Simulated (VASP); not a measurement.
# Si3Ge in VASP: settings compared

Aim: see how the results for Si3Ge move with the level of theory and the settings. Levels: PBE, r2SCAN. Tasks: single point.

Everything below comes from runs of VASP 6.6.1. Logs are shortened: lines on timing, memory, paths and dates and some standing lists are left out, and cuts for length are marked.

## 1. The cell of the first run

The structure is tetragonal, space group P-4m2 (No. 115). The conventional cell has a = 4.065 Å, b = 4.065 Å, c = 5.297 Å, α = 90.00°, β = 90.00°, γ = 90.00°. Within 3.2 Å of Si (site symmetry 2mm) lie 2 Si at 2.41 Å and 2 Ge at 2.44 Å. Within 3.2 Å of Si (site symmetry -4m2) lie 4 Si at 2.41 Å. Ge (site symmetry -4m2) has 4 Si at 2.44 Å within 3.2 Å.

## 2. Single point, PBE (epitaxial xy strain +4.5%)

INCAR reads:

```
ALGO = Normal
EDIFF = 1E-6
ENCUT = 520
GGA = PE
ISIF = 2
ISMEAR = -1
LASPH = T
LCHARG = F
LREAL = F
LWAVE = F
NBANDS = 21
NELM = 60
PREC = Accurate
SIGMA = 0.02
```

KPOINTS reads:

```
k-points
0
Gamma
  6 6 6
```

POSCAR reads:

```
Si3Ge
1.0
    4.0650050138      0.0000000000      0.0000000000
    0.0000000000      4.0650050138      0.0000000000
    0.0000000000      0.0000000000      5.2970843169
Si Ge
3 1
Direct
    0.5000000000      0.0000000000      0.7554557209
    0.5000000000      0.5000000000      0.0000000000
    0.0000000000      0.5000000000      0.2445442791
    0.0000000000      0.0000000000      0.5000000000
```

Potentials or basis: VASP PAW PBE potentials, release 64 (Si, Ge_d).

The run is started by

```sh
$ cat potpaw_PBE.64/Si/POTCAR potpaw_PBE.64/Ge_d/POTCAR > POTCAR
$ mpirun -np 1 vasp_std > vasp.out
```

OUTCAR:

```text
EDIFF = 1E-6
   ENCUT = 520
   GGA = PE
   ISIF = 2
   ISMEAR = -1
   LASPH = T
   LREAL = F
   NELM = 60
   PREC = Accurate

 ion  position               nearest neighbor table
   1  0.500  0.000  0.755-   2 2.41   2 2.41   4 2.44   4 2.44
   2  0.500  0.500  0.000-   1 2.41   3 2.41   1 2.41   3 2.41
   3  0.000  0.500  0.245-   2 2.41   2 2.41   4 2.44   4 2.44
   4  0.000  0.000  0.500-   1 2.44   3 2.44   3 2.44   1 2.44

  LATTYP: Found a simple tetragonal cell.
 ALAT       =     4.0650050138
 C/A-ratio  =     1.3030941657

  Lattice vectors:

 A1 = (   4.0650050138,   0.0000000000,   0.0000000000)
 A2 = (   0.0000000000,   4.0650050138,   0.0000000000)
 A3 = (   0.0000000000,   0.0000000000,   5.2970843169)

Analysis of symmetry for initial positions (statically):
=====================================================================
 Subroutine PRICEL returns:
 Original cell was already a primitive cell.

 Routine SETGRP: Setting up the symmetry group for a
 simple tetragonal supercell.

 Subroutine GETGRP returns: Found  8 space group operations
 (whereof  8 operations were pure point group operations)
 out of a pool of 16 trial point group operations.

The static configuration has the point symmetry D_2d.

Analysis of symmetry for dynamics (positions and initial velocities):
=====================================================================
 Subroutine PRICEL returns:
 Original cell was already a primitive cell.

 Routine SETGRP: Setting up the symmetry group for a
 simple tetragonal supercell.

 Subroutine GETGRP returns: Found  8 space group operations
 (whereof  8 operations were pure point group operations)
 out of a pool of 16 trial point group operations.

The dynamic configuration has the point symmetry D_2d.

 Subroutine INISYM returns: Found  8 space group operations
 (whereof  8 operations are pure point group operations),
 and found     1 'primitive' translations

----------------------------------------------------------------------------------------

                                     Primitive cell

  volume of cell :      87.5304

  direct lattice vectors                    reciprocal lattice vectors
     4.065005014  0.000000000  0.000000000     0.246002157  0.000000000  0.000000000
     0.000000000  4.065005014  0.000000000     0.000000000  0.246002157  0.000000000
     0.000000000  0.000000000  5.297084317     0.000000000  0.000000000  0.188783100

  length of vectors
     4.065005014  4.065005014  5.297084317     0.246002157  0.246002157  0.188783100

  position of ions in fractional coordinates (direct lattice)
     0.500000000  0.000000000  0.755455721
     0.500000000  0.500000000  0.000000000
     0.000000000  0.500000000  0.244544279
     0.000000000  0.000000000  0.500000000

  ion indices of the primitive-cell ions
   primitive index   ion index
                 1           1
                 2           2
                 3           3
                 4           4

----------------------------------------------------------------------------------------

 KPOINTS: k-points

Automatic generation of k-mesh.
 Grid dimensions read from file:
 generate k-points for:    6    6    6

 Generating k-lattice:

  Cartesian coordinates                     Fractional coordinates (reciprocal lattice)
     0.041000359  0.000000000  0.000000000     0.166666667  0.000000000  0.000000000
     0.000000000  0.041000359  0.000000000     0.000000000  0.166666667  0.000000000
     0.000000000  0.000000000  0.031463850     0.000000000  0.000000000  0.166666667

  Length of vectors
     0.041000359  0.041000359  0.031463850

  Shift w.r.t. Gamma in fractional coordinates (k-lattice)
     0.000000000  0.000000000  0.000000000

 Subroutine IBZKPT returns following result:
 ===========================================

 Found     40 irreducible k-points:

 Following reciprocal coordinates:
            Coordinates               Weight
  0.000000  0.000000  0.000000      1.000000
  0.166667  0.000000  0.000000      4.000000
  0.333333  0.000000  0.000000      4.000000
  0.500000  0.000000  0.000000      2.000000
  0.166667  0.166667  0.000000      4.000000
  0.333333  0.166667  0.000000      8.000000
[... 16 lines left out ...]
  0.333333  0.000000  0.333333      8.000000
  0.500000  0.000000  0.333333      4.000000
 [... further k-points ...]
   k-points           NKPTS =     40   k-points in BZ     NKDIM =     40   number of bands    NBANDS=     21
   number of dos      NEDOS =    301   number of ions     NIONS =      4
   total plane-waves  NPLWV =  36000
   dimension x,y,z NGX =    30 NGY =   30 NGZ =   40
   dimension x,y,z NGXF=    60 NGYF=   60 NGZF=   80
   ions per type =               3   1
   NGX,Y,Z   is equivalent  to a cutoff of  12.27, 12.27, 12.55 a.u.
   NGXF,Y,Z  is equivalent  to a cutoff of  24.54, 24.54, 25.11 a.u.
 SYSTEM =  unknown system
   PREC   = accura    normal or accurate (medium, high low for compatibility)
   ISTART =      0    job   : 0-new  1-cont  2-samecut
   ICHARG =      2    charge: 1-file 2-atom 10-const
   ISPIN  =      1    spin polarized calculation?
   LNONCOLLINEAR =      F non collinear calculations
   LSORBIT =      F    spin-orbit coupling
   LASPH  =      T    aspherical Exc in radial PAW
   ENCUT  =  520.0 eV  38.22 Ry    6.18 a.u.   7.56  7.56  9.85*2*pi/ulx,y,z
   NELM   =     60;   NELMIN=  2; NELMDL= -5     # of ELM steps
   EDIFF  = 0.1E-05   stopping-criterion for ELM
   LREAL  =      F    real-space projection
   EDIFFG = 0.1E-04   stopping-criterion for IOM
   NSW    =      0    number of steps for IOM
   IBRION =     -1    ionic relax: 0-MD 1-quasi-New 2-CG
   NFREE  =      0    steps in history (QN), initial steepest desc. (CG)
   ISIF   =      2    stress and relaxation
   ISYM   =      2    0-nonsym 1-usesym 2-fastsym
   POTIM  = 0.5000    time-step for ionic-motion
   TEBEG  =    0.0;   TEEND  =   0.0 temperature during run
   PSTRESS=    0.0 pullay stress
   NELECT =      26.0000    total number of electrons
   NUPDOWN=      -1.0000    fix difference up-down
   EMIN   =  10.00;   EMAX   =-10.00  energy-range for DOS
   EFERMI =   0.00;   METHOD = LEGACY
   ISMEAR =    -1;   SIGMA  =   0.02  broadening in eV -4-tet -1-fermi 0-gaus
   EFERMI_NEDOS =   21; number of points for ismear=-14 and -15
   IALGO  =     38    algorithm
   IMIX   =      4    mixing-type and parameters
     AMIX     =   0.40;   BMIX     =  1.00
     AMIX_MAG =   1.60;   BMIX_MAG =  1.00
  volume/ion in A,a.u.               =      21.88       147.67
  Fermi-wavevector in a.u.,A,eV,Ry     =   1.092311  2.064168 16.233697  1.193143
  Thomas-Fermi vector in A             =   2.228574
   LORBIT       =      0    0 simple, 1 ext, 2 COOP (PROOUT), +10 PAW based schemes
   GGA     = PE    functional components
   LHFCALC =     F    Hartree Fock is set to
   AEXX    =    0.0000 exact exchange contribution
   IVDW    =     0    specifies the selected vdW correction
   LEPSILON=     F    determine dielectric tensor
   LRPA    =     F    only Hartree local field effects (RPA)
 non-spin polarized calculation
  energy-cutoff  :      520.00
  volume of cell :       87.53
 maximum number of plane-waves:      2385
   NGX = 15   NGY = 15   NGZ = 19

 number of electron      25.9999979 magnetization

 Free energy of the ion-electron system (eV)
  ---------------------------------------------------
  ext. energy  EPLUGINS =         0.00000000
  ---------------------------------------------------
  free energy    TOTEN  =       -20.60195095 eV

  energy without entropy =      -20.60163758  energy(sigma->0) =      -20.60179427

 E-fermi :   5.2293     XC(G=0):  -9.3301

 val. band max:        4.8849469691   @ k =   0.0000   0.0000   0.0000
 cond. band min:       5.2324230383   @ k =   0.0000   0.0000   0.1667
 fundamental gap:      0.3474760692
 Fermi energy:         5.2293226334

 k-point     1 :       0.0000    0.0000    0.0000
  band No.  band energies     occupation
      1     -19.1446      2.00000
      2     -19.1426      2.00000
      3     -19.1426      2.00000
      4     -19.1281      2.00000
      5     -19.1149      2.00000
      6      -6.7422      2.00000
[... 13 lines left out ...]
     20      12.3088      0.00000
     21      12.4038      0.00000

 k-point     2 :       0.1667    0.0000    0.0000
  band No.  band energies     occupation
      1     -19.1440      2.00000
      2     -19.1426      2.00000
      3     -19.1425      2.00000
      4     -19.1276      2.00000
      5     -19.1153      2.00000
      6      -6.5275      2.00000
[... 13 lines left out ...]
     20      11.5913      0.00000
     21      12.7907      0.00000

 k-point     3 :       0.3333    0.0000    0.0000
  band No.  band energies     occupation
      1     -19.1447      2.00000
      2     -19.1425      2.00000
      3     -19.1407      2.00000
      4     -19.1265      2.00000
      5     -19.1160      2.00000
      6      -5.9020      2.00000
[... 13 lines left out ...]
     20      10.9269      0.00000
     21      11.5962      0.00000
[... 457 lines left out ...]
 k-point    23 :       0.3333    0.0000    0.3333
  band No.  band energies     occupation
      1     -19.1448      2.00000
      2     -19.1426      2.00000
      3     -19.1407      2.00000
      4     -19.1264      2.00000
      5     -19.1160      2.00000
      6      -5.4876      2.00000
[... 13 lines left out ...]
     20      10.6477      0.00000
     21      12.4044      0.00000

 k-point    24 :       0.5000    0.0000    0.3333
  band No.  band energies     occupation
      1     -19.1453      2.00000
      2     -19.1425      2.00000
      3     -19.1398      2.00000
      4     -19.1257      2.00000
      5     -19.1164      2.00000
      6      -4.8948      2.00000
[... 13 lines left out ...]
     20      12.7983      0.00000
     21      13.0384      0.00000

 [... further k-points ...]

------------------------ aborting loop because EDIFF is reached ----------------------------------------

  FORCE on cell =-STRESS in cart. coord.  units (eV):
  Direction    XX          YY          ZZ          XY          YZ          ZX
  --------------------------------------------------------------------------------------
  -------------------------------------------------------------------------------------
  Total       -2.6060579     -2.6060579      0.6438721      0.0000000      0.0000000      0.0000000
  in kB      -47.7018900    -47.7018900     11.7855840      0.0000000      0.0000000      0.0000000
  external PRESSURE =     -27.8727320 kB  Pullay stress =       0.0000000 kB

 VOLUME and BASIS-vectors are now :
 -----------------------------------------------------------------------------
  energy-cutoff  :      520.00
  volume of cell :       87.53
      direct lattice vectors                 reciprocal lattice vectors
     4.065005014  0.000000000  0.000000000     0.246002157  0.000000000  0.000000000
     0.000000000  4.065005014  0.000000000     0.000000000  0.246002157  0.000000000
     0.000000000  0.000000000  5.297084317     0.000000000  0.000000000  0.188783100

 POSITION                                       TOTAL-FORCE (eV/Angst)
 -----------------------------------------------------------------------------------
      2.03250      0.00000      4.00171         0.000000     -0.000000      0.065073
      2.03250      2.03250      0.00000        -0.000000      0.000000      0.000000
      0.00000      2.03250      1.29537        -0.000000      0.000000     -0.065073
      0.00000      0.00000      2.64854        -0.000000      0.000000      0.000000
 -----------------------------------------------------------------------------------
    total drift:                               -0.000000      0.000000      0.000000

  FREE ENERGIE OF THE ION-ELECTRON SYSTEM (eV)
  ---------------------------------------------------
  free  energy   TOTEN  =       -20.6019509523 eV

  energy  without entropy=      -20.6016375835  energy(sigma->0) =      -20.60179427
```

Run time: 21 s. Hardware: 1 thread of AMD EPYC 9R45 (Zen 5), shared host; peak memory 0.19 GiB.

What came out:

| Item | Value |
| --- | --- |
| Free energy | -20.6020 eV |
| Pressure | -2.8 GPa |
| Largest force | 0.065 eV/Å |
| Band gap on the k mesh | zero (band 13 reaches 5.28 eV, above the bottom of band 14 at 5.23 eV) |

Forces in eV/Å, atoms in the order of the input:
```
Si   0.000  0.000  0.065
Si   0.000  0.000  0.000
Si   0.000  0.000 -0.065
Ge   0.000  0.000  0.000
```

Caveat: the cell differs from its parent crystal (epitaxial xy strain +4.5%).

## 3. Single point, PBE (uniaxial x strain -3.1%)

INCAR reads:

```
PREC = Accurate
ENCUT = 520
EDIFF = 1E-6
ISMEAR = -1
SIGMA = 0.02
LREAL = F
LASPH = T
NELM = 60
ALGO = Normal
ISIF = 2
LWAVE = F
LCHARG = F
GGA = PE
NBANDS = 21
```

KPOINTS reads:

```
regular mesh
0
Gamma
  6 6 6
```

POSCAR reads:

```
Si3Ge
1.0
    3.7679544322      0.0000000000      0.0000000000
    0.0000000000      3.8880966177      0.0000000000
    0.0000000000      0.0000000000      5.4836775972
Si Ge
3 1
Direct
    0.5000000000      0.0000000000      0.7568927688
    0.5000000000      0.5000000000     -0.0020251618
    0.0000000000      0.5000000000      0.2473100897
    0.0000000000      0.0000000000      0.4978223033
```

Potentials or basis: VASP PAW PBE potentials, release 64 (Si, Ge_d).

The run is started by

```sh
$ cat potpaw_PBE.64/Si/POTCAR potpaw_PBE.64/Ge_d/POTCAR > POTCAR
$ mpirun -np 1 vasp_std > vasp.out
```

Wall time 35 s (1 thread of AMD EPYC 9R45 (Zen 5), shared host); peak memory 0.21 GiB.

The run converged. Its results:

| Item | Value |
| --- | --- |
| Free energy | -20.6340 eV |
| Pressure | 4.7 GPa |
| Largest force | 0.112 eV/Å |
| Band gap on the k mesh | 0.07 eV, indirect (least direct gap 0.30 eV) |

Forces on the atoms (eV/Å):
```
Si   0.000  0.000  0.112
Si   0.000  0.000 -0.013
Si   0.000  0.000 -0.074
Ge   0.000  0.000 -0.024
```

Stress tensor (GPa, compression positive):
```
7.71 0.00 0.00
0.00 2.75 0.00
0.00 0.00 3.67
```

Levels at points of the mesh, in eV from the valence-band top:
```csv
k point,band 9,band 10,band 11,band 12,band 13,band 14,band 15,band 16,band 17,band 18
"(0.00, 0.00, 0.00)",-3.35,-2.93,-0.32,-0.32,0.00,0.30,0.79,2.17,2.21,2.52
"(0.50, 0.00, 0.00)",-5.80,-4.16,-4.09,-1.82,-1.57,1.91,2.28,4.39,4.59,4.69
"(0.00, 0.50, 0.00)",-5.83,-4.21,-4.14,-1.53,-1.26,2.25,2.68,4.59,4.79,4.96
"(0.50, 0.50, 0.00)",-8.15,-3.29,-3.23,-3.23,-3.18,0.07,0.52,0.53,0.67,9.67
"(0.00, 0.00, 0.50)",-3.83,-2.45,-2.22,-2.06,-1.81,0.75,1.08,2.90,3.05,5.39
"(0.50, 0.00, 0.50)",-7.28,-1.72,-1.61,-1.57,-1.41,0.70,1.17,2.94,3.05,3.21
"(0.00, 0.50, 0.50)",-7.34,-1.55,-1.50,-1.44,-1.11,0.99,1.51,2.94,3.34,3.48
"(0.50, 0.50, 0.50)",-7.98,-4.22,-4.21,-4.21,-4.13,3.88,4.03,4.10,4.20,4.48
```

Caveat: the cell differs from its parent crystal (uniaxial x strain -3.1%). A k mesh can miss the band edges.

## 4. Single point, r2SCAN (epitaxial xy strain +4.5%)

POSCAR reads:

```
Si3Ge
1.0
    4.0650050138      0.0000000000      0.0000000000
    0.0000000000      4.0650050138      0.0000000000
    0.0000000000      0.0000000000      5.2970843169
Si Ge
3 1
Direct
    0.5000000000      0.0000000000      0.7554557209
    0.5000000000      0.5000000000      0.0000000000
    0.0000000000      0.5000000000      0.2445442791
    0.0000000000      0.0000000000      0.5000000000
```

INCAR.step1 reads:

```
SYSTEM = Si3Ge
PREC = Accurate
ENCUT = 520
ISMEAR = -1
SIGMA = 0.02
LREAL = .FALSE.
LASPH = .TRUE.
NELM = 80
NBANDS = 21
GGA = PE
ALGO = Normal
EDIFF = 1E-4
LWAVE = .TRUE.
LCHARG = .FALSE.
```

INCAR.step2 reads:

```
SYSTEM = Si3Ge
PREC = Accurate
ENCUT = 520
EDIFF = 1E-6
ISMEAR = -1
SIGMA = 0.02
LREAL = .FALSE.
LASPH = .TRUE.
NELM = 80
ALGO = Normal
ISIF = 2
LWAVE = .FALSE.
LCHARG = .FALSE.
METAGGA = R2SCAN
LMIXTAU = .TRUE.
NBANDS = 21
ISTART = 1
```

KPOINTS reads:

```
regular mesh
0
G
  6 6 6
  0 0 0
```

The run is started by

```sh
$ cat potpaw_PBE.64/Si/POTCAR potpaw_PBE.64/Ge_d/POTCAR > POTCAR
$ cp INCAR.step1 INCAR
$ mpirun -np 1 vasp_std > vasp.out
$ cp INCAR.step2 INCAR
$ mpirun -np 1 vasp_std > vasp.out
```

Run time: 94 s. Hardware: 1 thread of AMD EPYC 9R45 (Zen 5), shared host; peak memory 0.2 GiB.

Results (log left out):

```
Free energy            : -39.9721 eV
Pressure               : -4.7 GPa
Largest force          : 0.012 eV/Å
Band gap on the k mesh : 0.07 eV, indirect (least direct gap 0.27 eV)
```

Forces on the atoms (eV/Å):
```
Si   0.000  0.000  0.012
Si   0.000  0.000  0.000
Si   0.000  0.000 -0.012
Ge   0.000  0.000  0.000
```

Stress tensor (GPa, compression positive):
```
-6.94  0.00  0.00
 0.00 -6.94  0.00
 0.00  0.00 -0.07
```

Levels at points of the mesh, in eV from the valence-band top:
| k point | band 11 | band 12 | band 13 | band 14 | band 15 | band 16 |
| --- | --- | --- | --- | --- | --- | --- |
| (0.00, 0.00, 0.00) | -0.46 | -0.46 | 0.00 | 0.27 | 0.46 | 2.04 |
| (0.50, 0.00, 0.00) | -3.65 | -2.20 | -1.93 | 1.65 | 1.98 | 4.62 |
| (0.50, 0.50, 0.00) | -2.97 | -2.97 | -2.90 | 0.62 | 1.08 | 1.08 |
| (0.00, 0.00, 0.50) | -2.62 | -2.36 | -2.36 | 0.43 | 0.76 | 3.13 |
| (0.50, 0.00, 0.50) | -1.74 | -1.22 | -1.17 | 0.71 | 1.00 | 3.06 |
| (0.50, 0.50, 0.50) | -4.10 | -4.10 | -4.02 | 4.91 | 5.06 | 5.06 |

Caveat: the cell differs from its parent crystal (epitaxial xy strain +4.5%); the PAW data sets were made with another functional, which shifts forces and pressure a little. A k mesh can miss the band edges.

## 5. Summary

```csv
level,cell,gap on the mesh (eV),pressure (GPa),largest force (eV/Å)
PBE,"a = 4.065, b = 4.065, c = 5.297 Å, 4 atoms",none,-2.8,0.07
PBE,"a = 3.768, b = 3.888, c = 5.484 Å, 4 atoms",0.07,4.7,0.11
r2SCAN,"a = 4.065, b = 4.065, c = 5.297 Å, 4 atoms",0.07,-4.7,0.01
```

Alike in all rows: task single point; potentials or basis VASP PAW PBE potentials, release 64 (Si, Ge_d); no spin polarisation; k mesh 6 × 6 × 6; cutoff (eV) 520; smearing fermi-dirac 0.02 eV.

Caveats: the PAW data sets were made with another functional, which shifts forces and pressure a little (some runs).

Absolute energies hang on the potentials; compare differences alone.
